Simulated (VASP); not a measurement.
# Ca4WF8 in VASP: further runs, part 2 of 2

VASP 6.6.1. The steps go on from the part before.

### 4 Single point, PBE

Input file INCAR:

```
SYSTEM = Ca4WF8
PREC     = Accurate       ! precision mode
ENCUT    = 520            ! plane-wave cutoff, eV
EDIFF    = 1E-6           ! SCF threshold, eV
ISMEAR   = 0              ! smearing method
SIGMA    = 0.02           ! smearing width, eV
LREAL    = .FALSE.        ! projectors in reciprocal space
LASPH    = .TRUE.         ! aspherical terms in the spheres
NELM     = 120            ! most SCF steps
ALGO     = Normal         ! electronic algorithm
ISIF     = 2              ! what is computed and relaxed
LWAVE    = .FALSE.        ! write WAVECAR
LCHARG   = .FALSE.        ! write CHGCAR
GGA      = PE             ! functional
NBANDS   = 67             ! bands
GGA_COMPAT= .FALSE.      
NELMDL   = -8
```

Input file KPOINTS:

```
regular mesh
0
G
  2 2 1
  0 0 0
```

Input file POSCAR:

```
Ca4WF8
1.0
    5.4066000000      0.0000000000      0.0000000000
    0.0000000000      5.4066000000      0.0000000000
    0.0000000000      0.0000000000     16.0549500000
Ca F W
4 8 1
Direct
    0.0000000000      0.0000000000      0.0622860862
   -0.0019559427      0.4982634188      0.2118252003
    0.3734274775      0.0467360263      0.3685579214
    0.5000000000      0.5000000000      0.0622860862
    0.1030396182      0.7188787778      0.3347989249
    0.1018564347      0.2441521474      0.4477075917
    0.2470415788      0.2548353864      0.1306905970
    0.2448679392      0.7443946288      0.1302671139
    0.7556142493      0.7462092628      0.1292266871
    0.7617511930      0.2614145674      0.1222622929
    0.6160157955      0.2498159657      0.4564972174
    0.6285691562      0.7175250620      0.3662569488
   -0.1402487700      0.4528825879      0.3926769626
```

On the command line:

```console
$ cat potpaw_PBE.64/Ca_sv/POTCAR potpaw_PBE.64/F/POTCAR potpaw_PBE.64/W_sv/POTCAR > POTCAR
$ mpirun -np 1 vasp_std > vasp.out
```

Wall time 8.6 min (1 thread of AMD EPYC 7R13, shared host); peak memory 0.48 GiB.

Results (log left out):

* Free energy: -69.2738 eV
* Largest force: 0.572 eV/Å
* Band gap on the k mesh: zero (bands 55 and 56 overlap by 0.03 eV)

Forces on the atoms (eV/Å):
```
Ca   0.447 -0.339 -0.111
Ca   0.008  0.006  0.049
Ca  -0.005 -0.034 -0.050
Ca  -0.409  0.351 -0.104
F    0.034  0.038 -0.013
F    0.123 -0.123  0.122
F   -0.009 -0.029  0.051
F    0.010  0.016  0.040
F   -0.037  0.000  0.015
F   -0.013 -0.011  0.026
F   -0.087 -0.067  0.117
F   -0.133  0.153 -0.048
W    0.071  0.039 -0.092
```

Levels at points of the mesh, in eV from the Fermi level:
| k point | band 51 | band 52 | band 53 | band 54 | band 55 | band 56 | band 57 | band 58 | band 59 | band 60 |
| --- | --- | --- | --- | --- | --- | --- | --- | --- | --- | --- |
| (0.00, 0.00, 0.00) | -5.88 | -5.47 | -1.68 | -1.06 | -0.16 | 0.04 | 0.21 | 1.01 | 1.79 | 1.85 |
| (0.50, 0.00, 0.00) | -5.90 | -5.69 | -1.33 | -0.34 | -0.06 | -0.01 | 0.04 | 0.31 | 1.24 | 1.78 |
| (0.00, 0.50, 0.00) | -5.90 | -5.69 | -1.33 | -0.19 | 0.00 | 0.00 | 0.03 | 0.09 | 1.16 | 2.01 |
| (0.50, 0.50, 0.00) | -6.41 | -6.40 | -1.19 | -0.27 | 0.02 | 0.25 | 0.49 | 0.57 | 1.15 | 1.25 |

Caveat: the k points lie up to 0.58 Å⁻¹ apart; there is no dipole correction, which matters where the two faces differ; spin-orbit coupling is left out, which moves the levels of the heavy elements.

### 5 Single point, PBE

Input file INCAR:

```
  PREC = Accurate
  ENCUT = 520
  EDIFF = 1E-6
  ISMEAR = 0
  SIGMA = 0.02
  LREAL = F
  LASPH = T
  NELM = 120
  ALGO = Normal
  ISIF = 2
  LWAVE = F
  LCHARG = T
  GGA = PE
  LELF = T
  LVHAR = T
  NBANDS = 67
  GGA_COMPAT = F
  NELMDL = -8
```

Input file KPOINTS:

```
Automatic mesh
0
Gamma
  2 2 1
```

Input file POSCAR:

```
Ca4WF8
1.0
    5.4066000000      0.0000000000      0.0000000000
    0.0000000000      5.4066000000      0.0000000000
    0.0000000000      0.0000000000     16.0549500000
Ca F W
4 8 1
Direct
    0.0000000000      0.0000000000      0.0622860862
    0.0003826804      0.5015736322      0.2117087253
    0.4120989161      0.0998720083      0.3695800983
    0.5000000000      0.5000000000      0.0622860862
    0.1416866423      0.7707672104      0.3392964787
    0.1500610365      0.3029073725      0.4505682048
    0.2473225317      0.2538970887      0.1332042143
    0.2441867347      0.7441678689      0.1276452434
    0.7559514297      0.7452646765      0.1265360527
    0.7598466689      0.2592490660      0.1269699376
    0.6640598528      0.3028931306      0.4559354592
    0.6703913735      0.7735338290      0.3663118228
   -0.0938763733      0.5093541227      0.3938793332
```

Potentials or basis: VASP PAW PBE potentials, release 64 (Ca_sv, F, W_sv).

On the command line:

```console
$ cat potpaw_PBE.64/Ca_sv/POTCAR potpaw_PBE.64/F/POTCAR potpaw_PBE.64/W_sv/POTCAR > POTCAR
$ mpirun -np 1 vasp_std > vasp.out
```

OUTCAR:

```text
PREC = Accurate
   ENCUT = 520
   EDIFF = 1E-6
   ISMEAR = 0
   LREAL = F
   LASPH = T
   NELM = 120
   ISIF = 2
   GGA = PE
   NELMDL = -8

 ion  position               nearest neighbor table
   1  0.000  0.000  0.062-   9 2.17  10 2.17   8 2.18   7 2.23
   2  0.000  0.502  0.212-   7 2.27  10 2.29   8 2.30   9 2.31  13 2.97
   3  0.412  0.100  0.370-   6 2.21  11 2.23  12 2.25   5 2.35
   4  0.500  0.500  0.062-   9 2.18  10 2.18   8 2.18   7 2.22
   5  0.142  0.771  0.339-  13 2.09   3 2.35
   6  0.150  0.303  0.451-  13 1.95   3 2.21
   7  0.247  0.254  0.133-   4 2.22   1 2.23   2 2.27
   8  0.244  0.744  0.128-   4 2.18   1 2.18   2 2.30
   9  0.756  0.745  0.127-   1 2.17   4 2.18   2 2.31
  10  0.760  0.259  0.127-   1 2.17   4 2.18   2 2.29
  11  0.664  0.303  0.456-  13 1.99   3 2.23
  12  0.670  0.774  0.366-  13 1.96   3 2.25
  13  0.906  0.509  0.394-   6 1.95  12 1.96  11 1.99   5 2.09   2 2.97

  LATTYP: Found a simple tetragonal cell.
 ALAT       =     5.4066000000
 C/A-ratio  =     2.9695094884

  Lattice vectors:

 A1 = (   5.4066000000,   0.0000000000,   0.0000000000)
 A2 = (   0.0000000000,   5.4066000000,   0.0000000000)
 A3 = (   0.0000000000,   0.0000000000,  16.0549500000)

Analysis of symmetry for initial positions (statically):
=====================================================================
 Subroutine PRICEL returns:
 Original cell was already a primitive cell.

 Routine SETGRP: Setting up the symmetry group for a
 simple tetragonal supercell.

 Subroutine GETGRP returns: Found  1 space group operations
 (whereof  1 operations were pure point group operations)
 out of a pool of 16 trial point group operations.

The static configuration has the point symmetry C_1 .

Analysis of symmetry for dynamics (positions and initial velocities):
=====================================================================
 Subroutine PRICEL returns:
 Original cell was already a primitive cell.

 Routine SETGRP: Setting up the symmetry group for a
 simple tetragonal supercell.

 Subroutine GETGRP returns: Found  1 space group operations
 (whereof  1 operations were pure point group operations)
 out of a pool of 16 trial point group operations.

The dynamic configuration has the point symmetry C_1 .

 Subroutine INISYM returns: Found  1 space group operations
 (whereof  1 operations are pure point group operations),
 and found     1 'primitive' translations

----------------------------------------------------------------------------------------

                                     Primitive cell

  volume of cell :     469.3074

  direct lattice vectors                    reciprocal lattice vectors
     5.406600000  0.000000000  0.000000000     0.184959124  0.000000000  0.000000000
     0.000000000  5.406600000  0.000000000     0.000000000  0.184959124  0.000000000
     0.000000000  0.000000000 16.054950000     0.000000000  0.000000000  0.062286086

  length of vectors
[... 64 lines left out ...]
  0.500000  0.500000  0.000000      1.000000
   k-points           NKPTS =      4   k-points in BZ     NKDIM =      4   number of bands    NBANDS=     67
   number of dos      NEDOS =    301   number of ions     NIONS =     13
   total plane-waves  NPLWV = 192000
   dimension x,y,z NGX =    40 NGY =   40 NGZ =  120
   dimension x,y,z NGXF=    80 NGYF=   80 NGZF=  240
   ions per type =               4   8   1
   NGX,Y,Z   is equivalent  to a cutoff of  12.30, 12.30, 12.43 a.u.
   NGXF,Y,Z  is equivalent  to a cutoff of  24.60, 24.60, 24.85 a.u.
 SYSTEM =  unknown system
   PREC   = accura    normal or accurate (medium, high low for compatibility)
   ISTART =      0    job   : 0-new  1-cont  2-samecut
   ICHARG =      2    charge: 1-file 2-atom 10-const
   ISPIN  =      1    spin polarized calculation?
   LNONCOLLINEAR =      F non collinear calculations
   LSORBIT =      F    spin-orbit coupling
   LASPH  =      T    aspherical Exc in radial PAW
   ENCUT  =  520.0 eV  38.22 Ry    6.18 a.u.  10.05 10.05 29.85*2*pi/ulx,y,z
   NELM   =    120;   NELMIN=  2; NELMDL= -8     # of ELM steps
   EDIFF  = 0.1E-05   stopping-criterion for ELM
   LREAL  =      F    real-space projection
   EDIFFG = 0.1E-04   stopping-criterion for IOM
   NSW    =      0    number of steps for IOM
   IBRION =     -1    ionic relax: 0-MD 1-quasi-New 2-CG
   NFREE  =      0    steps in history (QN), initial steepest desc. (CG)
   ISIF   =      2    stress and relaxation
   ISYM   =      2    0-nonsym 1-usesym 2-fastsym
   POTIM  = 0.5000    time-step for ionic-motion
   TEBEG  =    0.0;   TEEND  =   0.0 temperature during run
   PSTRESS=    0.0 pullay stress
   NELECT =     110.0000    total number of electrons
   NUPDOWN=      -1.0000    fix difference up-down
   EMIN   =  10.00;   EMAX   =-10.00  energy-range for DOS
   EFERMI =   0.00;   METHOD = LEGACY
   ISMEAR =     0;   SIGMA  =   0.02  broadening in eV -4-tet -1-fermi 0-gaus
   EFERMI_NEDOS =   21; number of points for ismear=-14 and -15
   IALGO  =     38    algorithm
   IMIX   =      4    mixing-type and parameters
     AMIX     =   0.40;   BMIX     =  1.00
     AMIX_MAG =   1.60;   BMIX_MAG =  1.00
  volume/ion in A,a.u.               =      36.10       243.62
  Fermi-wavevector in a.u.,A,eV,Ry     =   1.009377  1.907445 13.862176  1.018841
  Thomas-Fermi vector in A             =   2.142301
   LORBIT       =      0    0 simple, 1 ext, 2 COOP (PROOUT), +10 PAW based schemes
   GGA     = PE    functional components
   LHFCALC =     F    Hartree Fock is set to
   AEXX    =    0.0000 exact exchange contribution
   IVDW    =     0    specifies the selected vdW correction
   LEPSILON=     F    determine dielectric tensor
   LRPA    =     F    only Hartree local field effects (RPA)
 non-spin polarized calculation
 Gauss-broadening in eV      SIGMA  =   0.02
  energy-cutoff  :      520.00
  volume of cell :      469.31
 maximum number of plane-waves:     12596
   NGX = 21   NGY = 21   NGZ = 59

 number of electron     110.0000031 magnetization

 Free energy of the ion-electron system (eV)
  ---------------------------------------------------
  ext. energy  EPLUGINS =         0.00000000
  ---------------------------------------------------
  free energy    TOTEN  =       -69.25231999 eV

  energy without entropy =      -69.24192953  energy(sigma->0) =      -69.24712476

 E-fermi :   0.1803     XC(G=0):  -5.3169

 val. band max:        0.1734979672   @ k =   0.0000   0.5000   0.0000
 cond. band min:       0.1810778673   @ k =   0.0000   0.5000   0.0000
 fundamental gap:      0.0075799001
 Fermi energy:         0.1802716217

 k-point     1 :       0.0000    0.0000    0.0000
  band No.  band energies     occupation
      1     -75.1911      2.00000
      2     -41.9696      2.00000
      3     -41.9384      2.00000
      4     -41.8425      2.00000
      5     -41.2983      2.00000
      6     -40.1493      2.00000
[... 269 lines left out ...]
     66       3.4714      0.00000
     67       3.5180      0.00000

------------------------ aborting loop because EDIFF is reached ----------------------------------------

  FORCE on cell =-STRESS in cart. coord.  units (eV):
  Direction    XX          YY          ZZ          XY          YZ          ZX
  --------------------------------------------------------------------------------------
  -------------------------------------------------------------------------------------
  Total        5.3767744      4.7690307      0.0575940     -1.6395348     -0.5118863     -0.1797950
  in kB       18.3558695     16.2810818      0.1966213     -5.5972383     -1.7475380     -0.6138055
  external PRESSURE =      11.6111909 kB  Pullay stress =       0.0000000 kB

 VOLUME and BASIS-vectors are now :
 -----------------------------------------------------------------------------
  energy-cutoff  :      520.00
  volume of cell :      469.31
      direct lattice vectors                 reciprocal lattice vectors
     5.406600000  0.000000000  0.000000000     0.184959124  0.000000000  0.000000000
     0.000000000  5.406600000  0.000000000     0.000000000  0.184959124  0.000000000
     0.000000000  0.000000000 16.054950000     0.000000000  0.000000000  0.062286086

 POSITION                                       TOTAL-FORCE (eV/Angst)
 -----------------------------------------------------------------------------------
      0.00000      0.00000      1.00000         0.335114      0.301892     -0.107418
      0.00207      2.71181      3.39897        -0.009250      0.027998      0.063021
      2.22805      0.53997      5.93359        -0.004507     -0.024113     -0.039515
      2.70330      2.70330      1.00000        -0.294152     -0.258376     -0.070989
      0.76604      4.16723      5.44739         0.038563      0.039825     -0.070997
      0.81132      1.63770      7.23385         0.098378     -0.110766      0.108081
      1.33717      1.37272      2.13859         0.014672     -0.020618      0.035293
      1.32022      4.02342      2.04934         0.017534      0.008801      0.035526
      4.08713      4.02935      2.03153        -0.018748      0.015349      0.033956
      4.10819      1.40166      2.03850        -0.011331     -0.019699      0.018633
      3.59031      1.63762      7.32002        -0.089973     -0.077700      0.108808
      3.62454      4.18219      5.88112        -0.116715      0.110598     -0.044568
      4.89905      2.75387      6.32371         0.040415      0.006810     -0.069830
 -----------------------------------------------------------------------------------
    total drift:                                0.000367     -0.001600     -0.004383

  FREE ENERGIE OF THE ION-ELECTRON SYSTEM (eV)
  ---------------------------------------------------
  free  energy   TOTEN  =       -69.2523199947 eV

  energy  without entropy=      -69.2419295336  energy(sigma->0) =      -69.24712476
```

It took 11 min on 1 thread of AMD EPYC 7R13, shared host; peak memory 0.46 GiB.

What came out:

* Free energy: -69.2523 eV
* Largest force: 0.464 eV/Å
* Band gap on the k mesh: zero (bands 55 and 56 overlap by 0.03 eV)

Forces on the atoms (eV/Å):
```
Ca   0.335  0.302 -0.107
Ca  -0.009  0.028  0.063
Ca  -0.005 -0.024 -0.040
Ca  -0.294 -0.258 -0.071
F    0.039  0.040 -0.071
F    0.098 -0.111  0.108
F    0.015 -0.021  0.035
F    0.018  0.009  0.036
F   -0.019  0.015  0.034
F   -0.011 -0.020  0.019
F   -0.090 -0.078  0.109
F   -0.117  0.111 -0.045
W    0.040  0.007 -0.070
```

Caveat: the k points lie up to 0.58 Å⁻¹ apart; there is no dipole correction, which matters where the two faces differ; spin-orbit coupling is left out, which moves the levels of the heavy elements.

### 6 Summary

```csv
cell,k mesh,gap on the mesh (eV),largest force (eV/Å)
"as given, atomic positions A",1 × 1 × 1,-,0.48
"as given, atomic positions B",2 × 2 × 1,none,0.57
"as given, atomic positions C",2 × 2 × 1,none,0.46
```

Alike in all rows: task single point; level PBE; potentials or basis VASP PAW PBE potentials, release 64 (Ca_sv, F, W_sv); no spin polarisation; cutoff (eV) 520; smearing gaussian 0.02 eV.

Caveats: all runs use coarse meshes; there is no dipole correction, which matters where the two faces differ; spin-orbit coupling is left out, which moves the levels of the heavy elements.

Absolute energies hang on the potentials; compare differences alone.
